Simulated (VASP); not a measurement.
# SiO2 in VASP: a series of runs, part 2 of 2

VASP 6.6.1.

## (4) Relaxation of cell and atoms, r2SCAN

POSCAR

```
SiO2
1.0
    5.0690738885      0.0000000000      0.0000000000
   -2.5345369442      4.3899467611      0.0000000000
    0.0000000000      0.0000000000      8.5584885400
Si O
4 8
Direct
    0.3333333333      0.6666666667      0.4371258000
    0.3333333333      0.6666666667      0.0628742000
    0.6666666667      0.3333333333      0.5628742000
    0.6666666667      0.3333333333      0.9371258000
    0.4212587450      0.0000000000      0.0000000000
    0.3333333333      0.6666666667      0.2500000000
    0.6666666667      0.3333333333      0.7500000000
    0.0000000000      0.5787412550      0.5000000000
    0.5787412550      0.5787412550      0.0000000000
    0.5787412550      0.0000000000      0.5000000000
    0.4212587450      0.4212587450      0.5000000000
    0.0000000000      0.4212587450      0.0000000000
```

INCAR.step1

```
ALGO = Normal ; EDIFF = 1E-7
EDIFFG = -0.005 ; EFERMI = MIDGAP
ENCUT = 690 ; GGA_COMPAT = F
IBRION = 2 ; ISIF = 3
ISMEAR = 0 ; KPAR = 8
LASPH = T ; LCHARG = F
LMIXTAU = T ; LREAL = F
LWAVE = F ; METAGGA = R2SCAN
NELM = 120 ; NELMIN = 4
NSW = 60 ; PREC = Accurate
SIGMA = 0.03
```

INCAR.step3

```
ALGO = Normal ; EDIFF = 1E-7
EFERMI = MIDGAP ; ENCUT = 690
GGA_COMPAT = F ; ISIF = 2
ISMEAR = 0 ; KPAR = 8
LASPH = T ; LCHARG = F
LMIXTAU = T ; LREAL = F
LWAVE = F ; METAGGA = R2SCAN
NELM = 120 ; PREC = Accurate
SIGMA = 0.03
```

KPOINTS

```
k-points
0
Gamma
  5 5 3
```

Potentials or basis: VASP PAW PBE potentials, release 64 (Si_GW, O_GW).

Started as:

```bash
cat potpaw_PBE.64/Si_GW/POTCAR potpaw_PBE.64/O_GW/POTCAR > POTCAR
cp INCAR.step1 INCAR
cp POSCAR.step1 POSCAR
mpirun -np 8 vasp_std > vasp.out
cp CONTCAR POSCAR
mpirun -np 8 vasp_std > vasp.out
cp CONTCAR POSCAR
cp INCAR.step3 INCAR
mpirun -np 8 vasp_std > vasp.out
```

Run time: 30 min. Hardware: 8 MPI ranks of Intel Xeon 6975P-C (Granite Rapids), shared host; peak memory 0.67 GiB.

It converged, with:

```
Free energy                           : -119.3242 eV
Relaxed volume                        : 15.71 Å³/atom
Relaxed cell                          : a = 5.041 Å, b = 5.041 Å, c = 8.566 Å, α = 90.00°, β = 90.00°, γ = 120.00°
Space group after relaxing (to 0.1 Å) : P6_322 (No. 182)
Ionic steps                           : 17
Pressure after relaxing               : 0.0 GPa
Largest force after relaxing          : 0.005 eV/Å
Band gap on the k mesh                : 6.22 eV (least direct gap 6.24 eV)
```

Forces on the atoms (eV/Å):
```
Si   0.000  0.000  0.005
Si   0.000  0.000 -0.005
Si   0.000  0.000 -0.005
Si   0.000  0.000  0.005
O    0.000  0.000  0.000
O    0.000  0.000  0.000
O    0.000  0.000  0.000
O    0.000  0.000  0.000
O    0.000  0.000  0.000
O    0.000  0.000  0.000
O    0.000  0.000  0.000
O    0.000  0.000  0.000
```

The path:
```csv
step,energy change (eV),largest force (eV/Å),pressure (GPa),volume (Å³)
1,0.0000,0.0248,0.03,190.45
2,-0.0001,0.0277,-0.10,190.54
3,-0.0001,0.0298,-0.10,190.54
4,-0.0002,0.0243,-0.12,190.53
5,-0.0004,0.0123,-0.15,190.48
6,-0.0007,0.0254,-0.23,190.37
7,-0.0007,0.0921,-0.37,190.17
8,-0.0008,0.0651,-0.31,190.25
9,-0.0008,0.0641,-0.31,190.22
10,-0.0010,0.0612,-0.29,190.14
11,-0.0013,0.0552,-0.26,189.97
12,-0.0018,0.0435,-0.20,189.65
13,-0.0024,0.0208,-0.08,188.99
14,-0.0020,0.0223,0.15,187.68
15,-0.0025,0.0059,0.00,188.55
16,-0.0025,0.0048,0.01,188.52
17,0.0001,0.0047,0.00,188.52
```

Final structure:
```xyz
12
Lattice="5.0412 0.0000 0.0000 -2.5206 4.3658 0.0000 0.0000 0.0000 8.5656" Properties=species:S:1:pos:R:3 pbc="T T T"
Si    0.0000    2.9106    3.7432
Si    0.0000    2.9106    0.5395
Si    2.5206    1.4553    4.8223
Si    2.5206    1.4553    8.0260
O     2.0903    0.0000    0.0000
O     0.0000    2.9106    2.1414
O     2.5206    1.4553    6.4242
O    -1.4754    2.5555    4.2828
O     1.4754    2.5555    0.0000
O     2.9509    0.0000    4.2828
O     1.0452    1.8103    4.2828
O    -1.0452    1.8103    0.0000
```

Levels at points of the mesh, in eV from the valence-band top:
| k point | band 30 | band 31 | band 32 | band 33 | band 34 | band 35 |
| --- | --- | --- | --- | --- | --- | --- |
| (0.00, 0.00, 0.00) | -0.73 | -0.02 | -0.02 | 6.22 | 8.72 | 8.84 |

Caveat: the PAW data sets were made with another functional, which shifts forces and pressure a little.

## (5) Single point, PBEsol

INCAR

```
  ALGO = Normal
  EDIFF = 1E-6
  ENCUT = 600
  GGA = PS
  GGA_COMPAT = F
  ISIF = 2
  ISMEAR = 0
  LASPH = T
  LCHARG = F
  LREAL = F
  LWAVE = F
  NBANDS = 44
  NELM = 120
  PREC = Accurate
  SIGMA = 0.01
```

KPOINTS

```
k-points
0
Gamma
  6 6 2
```

POSCAR is that of step 4.

Potentials or basis: VASP PAW PBE potentials, release 64 (Si, O).

Started as:

```bash
cat potpaw_PBE.64/Si/POTCAR potpaw_PBE.64/O/POTCAR > POTCAR
mpirun -np 1 vasp_std > vasp.out
```

OUTCAR:

```text
EDIFF = 1E-6
   ENCUT = 600
   GGA = PS
   ISIF = 2
   ISMEAR = 0
   LASPH = T
   LREAL = F
   NELM = 120
   PREC = Accurate

 ion  position               nearest neighbor table
   1  0.333  0.667  0.437-   6 1.60   8 1.61  10 1.61  11 1.61   3 3.12   3 3.12   3 3.12
   2  0.333  0.667  0.063-   6 1.60   5 1.61  12 1.61   9 1.61   4 3.12   4 3.12   4 3.12
   3  0.667  0.333  0.563-   7 1.60  10 1.61   8 1.61  11 1.61   1 3.12   1 3.12   1 3.12
   4  0.667  0.333  0.937-   7 1.60  12 1.61   5 1.61   9 1.61   2 3.12   2 3.12   2 3.12
   5  0.421  0.000  0.000-   2 1.61   4 1.61
   6  0.333  0.667  0.250-   1 1.60   2 1.60
   7  0.667  0.333  0.750-   3 1.60   4 1.60
   8  0.000  0.579  0.500-   1 1.61   3 1.61
   9  0.579  0.579  0.000-   4 1.61   2 1.61
  10  0.579  0.000  0.500-   3 1.61   1 1.61
  11  0.421  0.421  0.500-   1 1.61   3 1.61
  12  0.000  0.421  0.000-   4 1.61   2 1.61

  LATTYP: Found a hexagonal cell.
 ALAT       =     5.0690738885
 C/A-ratio  =     1.6883732075

  Lattice vectors:

[... 200 lines left out ...]
      3     -18.5697      2.00000
      4     -17.9048      2.00000
      5     -17.8921      2.00000
      6     -17.8921      2.00000
[... 647 lines left out ...]
     43      10.2587      0.00000
     44      10.2587      0.00000

------------------------ aborting loop because EDIFF is reached ----------------------------------------

  FORCE on cell =-STRESS in cart. coord.  units (eV):
  Direction    XX          YY          ZZ          XY          YZ          ZX
  --------------------------------------------------------------------------------------
  -------------------------------------------------------------------------------------
  Total        2.7216869      2.7216869      2.7461525      0.0000000      0.0000000      0.0000000
  in kB       22.8962208     22.8962208     23.1020379      0.0000000      0.0000000      0.0000000
  external PRESSURE =      22.9648265 kB  Pullay stress =       0.0000000 kB

 VOLUME and BASIS-vectors are now :
 -----------------------------------------------------------------------------
  energy-cutoff  :      600.00
  volume of cell :      190.45
      direct lattice vectors                 reciprocal lattice vectors
     5.069073889  0.000000000  0.000000000     0.197274694  0.113896598  0.000000000
    -2.534536944  4.389946761  0.000000000     0.000000000  0.227793195  0.000000000
     0.000000000  0.000000000  8.558488540     0.000000000  0.000000000  0.116843061

 POSITION                                       TOTAL-FORCE (eV/Angst)
 -----------------------------------------------------------------------------------
     -0.00000      2.92663      3.74114        -0.000000     -0.000000      0.018425
     -0.00000      2.92663      0.53811        -0.000000     -0.000000     -0.018425
      2.53454      1.46332      4.81735        -0.000000     -0.000000     -0.018425
      2.53454      1.46332      8.02038        -0.000000     -0.000000      0.018425
      2.13539      0.00000      0.00000        -0.159049     -0.000000     -0.000000
     -0.00000      2.92663      2.13962        -0.000000     -0.000000     -0.000000
      2.53454      1.46332      6.41887        -0.000000     -0.000000     -0.000000
     -1.46684      2.54064      4.27924        -0.079524      0.137740     -0.000000
      1.46684      2.54064      0.00000         0.079524      0.137740     -0.000000
      2.93368      0.00000      4.27924         0.159049     -0.000000     -0.000000
      1.06770      1.84930      4.27924        -0.079524     -0.137740     -0.000000
     -1.06770      1.84930      0.00000         0.079524     -0.137740     -0.000000
 -----------------------------------------------------------------------------------
    total drift:                               -0.000001      0.000000      0.000000

  FREE ENERGIE OF THE ION-ELECTRON SYSTEM (eV)
  ---------------------------------------------------
  free  energy   TOTEN  =       -98.6774926469 eV

  energy  without entropy=      -98.6774926469  energy(sigma->0) =      -98.67749265
```

OSZICAR:

```text
N       E                     dE             d eps       ncg     rms          rms(c)
DAV:   1     0.455833710869E+03    0.45583E+03   -0.34949E+04  1232   0.147E+03
DAV:   2    -0.717690190015E+02   -0.52760E+03   -0.50807E+03  1588   0.323E+02
DAV:   3    -0.110524866672E+03   -0.38756E+02   -0.38563E+02  1520   0.933E+01
DAV:   4    -0.111082235349E+03   -0.55737E+00   -0.55630E+00  1536   0.122E+01
DAV:   5    -0.111092730997E+03   -0.10496E-01   -0.10488E-01  1520   0.164E+00    0.294E+01
DAV:   6    -0.988561524865E+02    0.12237E+02   -0.46642E+01  1420   0.310E+01    0.142E+01
DAV:   7    -0.987138511136E+02    0.14230E+00   -0.13434E+00  1456   0.473E+00    0.512E+00
DAV:   8    -0.986605678174E+02    0.53283E-01   -0.71459E-02  1512   0.163E+00    0.189E+00
DAV:   9    -0.986688025412E+02   -0.82347E-02   -0.35933E-02  1344   0.110E+00    0.376E-01
DAV:  10    -0.986771004599E+02   -0.82979E-02   -0.79029E-03  1344   0.374E-01    0.137E-01
DAV:  11    -0.986773973377E+02   -0.29688E-03   -0.20397E-03  1464   0.229E-01    0.430E-02
DAV:  12    -0.986774739458E+02   -0.76608E-04   -0.10103E-04  1352   0.520E-02    0.257E-02
DAV:  13    -0.986774918998E+02   -0.17954E-04   -0.15606E-05  1432   0.198E-02    0.391E-03
DAV:  14    -0.986774926469E+02   -0.74710E-06   -0.62266E-07   992   0.421E-03
   1 F= -.98677493E+02 E0= -.98677493E+02  d E =-.141996E-16
```

stdout:

```text
POSCAR found type information on POSCAR SiO
 POSCAR found :  2 types and      12 ions
 scaLAPACK will be used
 -----------------------------------------------------------------------------
|                                                                             |
|                                                                             |
|     You enforced a specific xc type in the INCAR file but a different       |
|     I HOPE YOU KNOW WHAT YOU ARE DOING!                                     |
|                                                                             |
 -----------------------------------------------------------------------------

 LDA part: xc-table for (Slater+PW92), standard interpolation
 POSCAR, INCAR and KPOINTS ok, starting setup
 FFT: planning ... GRIDC
 FFT: planning ... GRID_SOFT
 FFT: planning ... GRID
 WAVECAR not read
 entering main loop
```

It took 3 min on 1 thread of Oxide Virtual Turin-like, shared host; peak memory 0.33 GiB.

What came out:

```
Free energy            : -98.6775 eV
Pressure               : 2.3 GPa
Largest force          : 0.159 eV/Å
Band gap on the k mesh : 5.63 eV (least direct gap 5.65 eV)
```

Forces on the atoms (eV/Å):
```
Si   0.000  0.000  0.018
Si   0.000  0.000 -0.018
Si   0.000  0.000 -0.018
Si   0.000  0.000  0.018
O   -0.159  0.000  0.000
O    0.000  0.000  0.000
O    0.000  0.000  0.000
O   -0.080  0.138  0.000
O    0.080  0.138  0.000
O    0.159  0.000  0.000
O   -0.080 -0.138  0.000
O    0.080 -0.138  0.000
```

Caveat: the PAW data sets were made with another functional, which shifts forces and pressure a little.

## (6) Single point, PBEsol

INCAR

```
SYSTEM = SiO2
PREC = Accurate
ENCUT = 600
EDIFF = 1E-6
ISMEAR = -1
SIGMA = 0.02
LREAL = .FALSE.
LASPH = .TRUE.
NELM = 120
ALGO = Normal
ISIF = 2
LWAVE = .FALSE.
LCHARG = .FALSE.
GGA = PS
NBANDS = 44
GGA_COMPAT = .FALSE.
```

KPOINTS

```
Automatic mesh
0
G
  6 6 4
  0 0 0
```

POSCAR is that of step 5.

Potentials or basis: VASP PAW PBE potentials, release 64 (Si, O).

Started as:

```bash
cat potpaw_PBE.64/Si/POTCAR potpaw_PBE.64/O/POTCAR > POTCAR
mpirun -np 1 vasp_std > vasp.out
```

OUTCAR:

```text
SYSTEM = SiO2
   PREC = Accurate
   ENCUT = 600
   EDIFF = 1E-6
   ISMEAR = -1
   LREAL = .FALSE.
   LASPH = .TRUE.
   NELM = 120
   ISIF = 2
   GGA = PS

 ion  position               nearest neighbor table
   1  0.333  0.667  0.437-   6 1.60   8 1.61  10 1.61  11 1.61   3 3.12   3 3.12   3 3.12
   2  0.333  0.667  0.063-   6 1.60   5 1.61  12 1.61   9 1.61   4 3.12   4 3.12   4 3.12
   3  0.667  0.333  0.563-   7 1.60  10 1.61   8 1.61  11 1.61   1 3.12   1 3.12   1 3.12
   4  0.667  0.333  0.937-   7 1.60  12 1.61   5 1.61   9 1.61   2 3.12   2 3.12   2 3.12
   5  0.421  0.000  0.000-   2 1.61   4 1.61
   6  0.333  0.667  0.250-   1 1.60   2 1.60
   7  0.667  0.333  0.750-   3 1.60   4 1.60
   8  0.000  0.579  0.500-   1 1.61   3 1.61
   9  0.579  0.579  0.000-   4 1.61   2 1.61
  10  0.579  0.000  0.500-   3 1.61   1 1.61
  11  0.421  0.421  0.500-   1 1.61   3 1.61
  12  0.000  0.421  0.000-   4 1.61   2 1.61

  LATTYP: Found a hexagonal cell.
 ALAT       =     5.0690738885
 C/A-ratio  =     1.6883732075

  Lattice vectors:
[... 208 lines left out ...]
      4     -17.9048      2.00000
      5     -17.8921      2.00000
      6     -17.8921      2.00000
[... 976 lines left out ...]
     43      10.2587      0.00000
     44      10.2587      0.00000

------------------------ aborting loop because EDIFF is reached ----------------------------------------

  FORCE on cell =-STRESS in cart. coord.  units (eV):
  Direction    XX          YY          ZZ          XY          YZ          ZX
  --------------------------------------------------------------------------------------
  -------------------------------------------------------------------------------------
  Total        2.7215666      2.7215666      2.7455297      0.0000000      0.0000000      0.0000000
  in kB       22.8952085     22.8952085     23.0967979      0.0000000      0.0000000      0.0000000
  external PRESSURE =      22.9624049 kB  Pullay stress =       0.0000000 kB

 VOLUME and BASIS-vectors are now :
 -----------------------------------------------------------------------------
  energy-cutoff  :      600.00
  volume of cell :      190.45
      direct lattice vectors                 reciprocal lattice vectors
     5.069073889  0.000000000  0.000000000     0.197274694  0.113896598  0.000000000
    -2.534536944  4.389946761  0.000000000     0.000000000  0.227793195  0.000000000
     0.000000000  0.000000000  8.558488540     0.000000000  0.000000000  0.116843061

 POSITION                                       TOTAL-FORCE (eV/Angst)
 -----------------------------------------------------------------------------------
     -0.00000      2.92663      3.74114        -0.000000      0.000000      0.018419
     -0.00000      2.92663      0.53811        -0.000000      0.000000     -0.018419
      2.53454      1.46332      4.81735        -0.000000      0.000000     -0.018419
      2.53454      1.46332      8.02038        -0.000000      0.000000      0.018419
      2.13539      0.00000      0.00000        -0.159080      0.000000      0.000000
     -0.00000      2.92663      2.13962        -0.000000      0.000000     -0.000000
      2.53454      1.46332      6.41887        -0.000000      0.000000     -0.000000
     -1.46684      2.54064      4.27924        -0.079540      0.137767      0.000000
      1.46684      2.54064      0.00000         0.079540      0.137767      0.000000
      2.93368      0.00000      4.27924         0.159080      0.000000      0.000000
      1.06770      1.84930      4.27924        -0.079540     -0.137767      0.000000
     -1.06770      1.84930      0.00000         0.079540     -0.137767      0.000000
 -----------------------------------------------------------------------------------
    total drift:                               -0.000001      0.000000      0.000000

  FREE ENERGIE OF THE ION-ELECTRON SYSTEM (eV)
  ---------------------------------------------------
  free  energy   TOTEN  =       -98.6775749784 eV

  energy  without entropy=      -98.6775749784  energy(sigma->0) =      -98.67757498
```

OSZICAR:

```text
N       E                     dE             d eps       ncg     rms          rms(c)
DAV:   1     0.454536817698E+03    0.45454E+03   -0.34719E+04  1848   0.146E+03
DAV:   2    -0.718733564424E+02   -0.52641E+03   -0.50718E+03  2380   0.323E+02
DAV:   3    -0.110529456958E+03   -0.38656E+02   -0.38461E+02  2248   0.932E+01
DAV:   4    -0.111082425588E+03   -0.55297E+00   -0.55188E+00  2304   0.122E+01
DAV:   5    -0.111092803619E+03   -0.10378E-01   -0.10373E-01  2252   0.164E+00    0.294E+01
DAV:   6    -0.988594825516E+02    0.12233E+02   -0.46665E+01  2132   0.310E+01    0.142E+01
DAV:   7    -0.987139933316E+02    0.14549E+00   -0.13073E+00  2160   0.470E+00    0.512E+00
DAV:   8    -0.986606176096E+02    0.53376E-01   -0.70660E-02  2284   0.163E+00    0.190E+00
DAV:   9    -0.986688776663E+02   -0.82601E-02   -0.35878E-02  2012   0.110E+00    0.376E-01
DAV:  10    -0.986771854984E+02   -0.83078E-02   -0.79417E-03  2000   0.375E-01    0.136E-01
DAV:  11    -0.986774790278E+02   -0.29353E-03   -0.20455E-03  2192   0.229E-01    0.429E-02
DAV:  12    -0.986775557726E+02   -0.76745E-04   -0.10239E-04  2048   0.524E-02    0.259E-02
DAV:  13    -0.986775740681E+02   -0.18296E-04   -0.14901E-05  2160   0.194E-02    0.405E-03
DAV:  14    -0.986775749784E+02   -0.91032E-06   -0.55353E-07  1464   0.409E-03
   1 F= -.98677575E+02 E0= -.98677575E+02  d E =-.187774E-11
```

stdout:

```text
POSCAR found type information on POSCAR SiO
 POSCAR found :  2 types and      12 ions
 scaLAPACK will be used
 -----------------------------------------------------------------------------
|                                                                             |
|                                                                             |
|     You enforced a specific xc type in the INCAR file but a different       |
|     I HOPE YOU KNOW WHAT YOU ARE DOING!                                     |
|                                                                             |
 -----------------------------------------------------------------------------

 LDA part: xc-table for (Slater+PW92), standard interpolation
 POSCAR, INCAR and KPOINTS ok, starting setup
 FFT: planning ... GRIDC
 FFT: planning ... GRID_SOFT
 FFT: planning ... GRID
 WAVECAR not read
 entering main loop
```

Wall time 4.2 min (1 thread of Oxide Virtual Turin-like, shared host); peak memory 0.36 GiB.

Results:

| Property | Result |
| --- | --- |
| Free energy | -98.6776 eV |
| Pressure | 2.3 GPa |
| Largest force | 0.159 eV/Å |
| Band gap on the k mesh | 5.60 eV (least direct gap 5.64 eV) |

Forces in eV/Å, atoms in the order of the input:
```
Si   0.000  0.000  0.018
Si   0.000  0.000 -0.018
Si   0.000  0.000 -0.018
Si   0.000  0.000  0.018
O   -0.159  0.000  0.000
O    0.000  0.000  0.000
O    0.000  0.000  0.000
O   -0.080  0.138  0.000
O    0.080  0.138  0.000
O    0.159  0.000  0.000
O   -0.080 -0.138  0.000
O    0.080 -0.138  0.000
```

Caveat: the PAW data sets were made with another functional, which shifts forces and pressure a little.

## (7) The runs side by side

| task | level | potentials or basis | cell | k mesh | cutoff (eV) | smearing | dipole correction | tolerance level | purpose | passes | gap on the mesh (eV) | pressure (GPa) | largest force (eV/Å) |
| --- | --- | --- | --- | --- | --- | --- | --- | --- | --- | --- | --- | --- | --- |
| single point | PBE | VASP PAW PBE potentials, release 64 (Si, O) | as given, atomic positions A | 6 × 6 × 3 | 520 | fermi-dirac 0.05 eV | no | - | - | - | 5.61 | 4.2 | 0.25 |
| single point | PBE | VASP PAW PBE potentials, release 64 (Si, O) | as given, atomic positions B | 6 × 6 × 3 | 520 | fermi-dirac 0.05 eV | no | - | - | - | 5.40 | 4.5 | 4.58 |
| relaxation of cell and atoms | r2SCAN | VASP PAW PBE potentials, release 64 (Si_GW, O_GW) | relaxed, atomic positions A | 5 × 5 × 3 | 690 | gaussian 0.03 eV | - | tight | choice of potentials | 2 | 6.22 | 0.0 | - |
| single point | PBEsol | VASP PAW PBE potentials, release 64 (Si, O) | as given, atomic positions A | 6 × 6 × 2 | 600 | gaussian 0.01 eV | no | - | - | - | 5.63 | 2.3 | 0.16 |
| single point | PBEsol | VASP PAW PBE potentials, release 64 (Si, O) | as given, atomic positions A | 6 × 6 × 4 | 600 | fermi-dirac 0.02 eV | no | - | - | - | 5.60 | 2.3 | 0.16 |

Alike in all rows: no spin polarisation.

Caveats: the PAW data sets were made with another functional, which shifts forces and pressure a little (at least some runs); the cell stands under pressure (at least some runs); forces of over 1 eV/Å act on the atoms, so gaps and moduli don't describe the material at rest (at least some runs).

Total energies depend on the potentials used, so only differences within one code and one set of settings carry meaning.
